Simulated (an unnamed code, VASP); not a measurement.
## Two plane-wave programs on KSi3I

INCAR

```
PREC = Accurate
ENCUT = 600
EDIFF = 1E-7
ISMEAR = 0
SIGMA = 0.1
LREAL = False
LASPH = True
NELM = 100
ALGO = Normal
ISIF = 3
LWAVE = False
LCHARG = False
GGA = PE
IBRION = 2
NSW = 100
EDIFFG = -0.01
```

File KPOINTS:

```
regular mesh
0
Gamma
  10 10 6
```

The input POSCAR:

```
KSi3I
1.0
    3.9866364872      0.0000000000      0.0000000000
    0.0000000000      3.9866364872      0.0000000000
    0.0000000000      0.0000000000      8.4805110478
K Si I
1 3 1
Direct
    0.5000000000      0.5000000000      0.7400675015
    0.5000000000      0.0000000000      0.3033846012
    0.0000000000      0.5000000000      0.3033846012
    0.0000000000      0.0000000000      0.4745804865
    0.0000000000      0.0000000000      0.9789827695
```

Input for the unnamed code:

```yaml
crystal:
  lattice:
    - [3.9866364872, 0.0, 0.0]
    - [0.0, 3.9866364872, 0.0]
    - [0.0, 0.0, 8.4805110478]
  atoms:
    - { symbol: K, position: [0.5, 0.5, 0.7400675015] }
    - { symbol: Si, position: [0.5, 0.0, 0.3033846012] }
    - { symbol: Si, position: [0.0, 0.5, 0.3033846012] }
    - { symbol: Si, position: [0.0, 0.0, 0.4745804865] }
    - { symbol: I, position: [0.0, 0.0, 0.9789827695] }
basis:
  ecutwfc: 420
kpoints:
  mp_grid: { grid: [10, 10, 6] }
hamiltonian:
  xc: pbe
scf:
  occupations: { method: gaussian, width: 0.1 }
output:
  forces: true
  stress: true
  eigenvalues: true
relax:
  adjacent_minimum: "off"
  f_tol: 0.01
  max_steps: 80
  cell: { stress_tol: 0.05 }
```

Change from the starting cell: species swapped into the CeSiPt3 type (P4mm, No. 99).

Alike in both runs: task relaxation of cell and atoms; functional PBE; k mesh 10 × 10 × 6; occupations gaussian, width 0.1 eV; no spin polarisation.

|  | VASP | unnamed code |
| --- | --- | --- |
| version | VASP 6.6.1 | unnamed code |
| potentials or method | VASP PAW PBE potentials, release 64 (K_sv, Si, I) | scalar-relativistic, plane waves, PAW |
| plane-wave cutoff (eV) | 600 | 420 |
| valence electrons in the cell | 28 | 38 |

VASP gave:

- gap on the k mesh at the Fermi level, each at its own relaxed structure (eV): none
- relaxed volume (Å³/atom): 26.05
- relaxed length of the cell vector where the two differ most in proportion (Å): 3.800

Task: What did the unnamed code give for the same quantities?

Result: gap on the k mesh at the Fermi level, each at its own relaxed structure (eV): none; relaxed volume (Å³/atom): 26.03; relaxed length of the cell vector where the two differ most in proportion (Å): 3.799.

A gap of «none» marks a metal or a gap that the smearing closes. VASP's potentials hold 28 valence electrons a cell and the unnamed code's 38, so a difference there can come from the potentials and not from the codes.

Spin-orbit coupling is off throughout.

Run times:

- unnamed code: 6.6 min of wall time on 1 thread of an Arm Neoverse V1, started by `dft run input.yaml --threads 1 --pin off --max-ram 2048MiB --backend cpu --events-out ev --progress --plain --runs-dir out`.

Each run was timed once on a shared host, so it is rough. The unnamed code's time covers its whole relaxation, of 11 steps. The unnamed code was a development build.
